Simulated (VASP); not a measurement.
Here is a VASP 6.6.1 calculation.

INCAR

```
SYSTEM = K2S
PREC = Accurate
ENCUT = 500
EDIFF = 1E-6
ISMEAR = -1
SIGMA = 0.05
LREAL = .False.
LASPH = .True.
NELM = 120
ALGO = Normal
ISIF = 2
LWAVE = .False.
LCHARG = .False.
NBANDS = 19
GGA_COMPAT = .False.
```

The input KPOINTS:

```
Automatic mesh
0
Gamma
  6 6 6
  0 0 0
```

Contents of POSCAR:

```
K2S
1.0
    0.0000000000      3.7557205746      3.7557205746
    3.7557205746      0.0000000000      3.7557205746
    3.7557205746      3.7557205746      0.0000000000
K S
2 1
Direct
    0.2500000000      0.2500000000      0.2500000000
    0.7500000000      0.7500000000      0.7500000000
    0.0000000000      0.0000000000      0.0000000000
```

Potentials or basis: VASP PAW LDA potentials, release 64 (K_sv, S).

Command:

```console
$ cat potpaw_LDA.64/K_sv/POTCAR potpaw_LDA.64/S/POTCAR > POTCAR
$ mpirun -np 1 vasp_std > vasp.out
```

**Question.** Estimate the pressure.

**Answer.** -2.3 GPa.

**Question.** What does it give for the band gap on the k mesh?

**Answer.** 2.01 eV (least direct gap 2.18 eV).

A k mesh can miss the band edges.

Time and hardware: the LDA single point behind this (3 atoms in its input) took 36 s (wall time) on one MPI rank of Intel Xeon Platinum 8375C (Ice Lake). The host was shared, so the time is rough.
